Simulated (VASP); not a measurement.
Wanted: the native input for a VASP 6.6.1 run.

```
Task                   : single point
Functional             : PBE
Potentials or basis    : VASP PAW PBE potentials, release 64 (Dy_3, Ga_d, S), 4f in core
Cutoff                 : 500 eV
k mesh                 : 4 × 4 × 2
Occupations            : gaussian, width 0.2 eV
Spin                   : no spin polarisation
Dipole correction      : no
Mended                 : yes
Further INCAR settings : ALGO = Normal; EDIFF = 1e-06; NBANDS = 35
```

The structure of Dy3GaS2 lies in POSCAR:

```
Dy3GaS2
1.0
    4.2867405633      0.0000000027      0.0000000000
   -2.1433702840      3.7124262259      0.0000000000
    0.0000000000      0.0000000000     10.7134691620
Dy Ga S
3 1 2
Direct
    0.3333333333      0.6666666667      0.3559328615
    0.6666666667      0.3333333333      0.6440671385
    0.0000000000      0.0000000000      0.0000000000
    0.0000000000      0.0000000000      0.5000000000
    0.0000000000      0.0000000000      0.7541647369
    0.0000000000      0.0000000000      0.2458352631
```

The cell was built from a structure type or drawn by symmetry, and may not be a known phase.

One way to write it, as run:

INCAR

```
SYSTEM = Dy3GaS2
PREC = Accurate ; ENCUT = 500
EDIFF = 1E-6 ; ISMEAR = 0
SIGMA = 0.2 ; LREAL = .False.
LASPH = .True. ; NELM = 200
ALGO = Normal ; ISIF = 2
LWAVE = .False. ; LCHARG = .True.
GGA = PE ; LELF = .True.
LVHAR = .True. ; NBANDS = 35
GGA_COMPAT = .False. ; LMAXMIX = 6
```

KPOINTS

```
Automatic mesh
0
Gamma
  4 4 2
  0 0 0
```

Potentials or basis: VASP PAW PBE potentials, release 64 (Dy_3, Ga_d, S), 4f in core.

The run is started by

```sh
$ cat potpaw_PBE.64/Dy_3/POTCAR potpaw_PBE.64/Ga_d/POTCAR potpaw_PBE.64/S/POTCAR > POTCAR
$ mpirun -np 1 vasp_std > vasp.out
```

Results of the run:

The pressure is 0.5 GPa and the largest force is 0.047 eV/Å. The band gap on the k mesh is zero (filled and empty bands overlap).

Caveat: the k points lie up to 0.42 Å⁻¹ apart; spin-orbit coupling is left out, which moves the levels of the heavy elements; the 4f electrons are frozen in the core, so they carry no moment and show no levels; the run has no spin polarisation.

Run time: 54 s on 1 thread of Intel(R) Xeon(R) Platinum 8488C (Sapphire Rapids), on a shared host, peak memory 0.27 GiB.
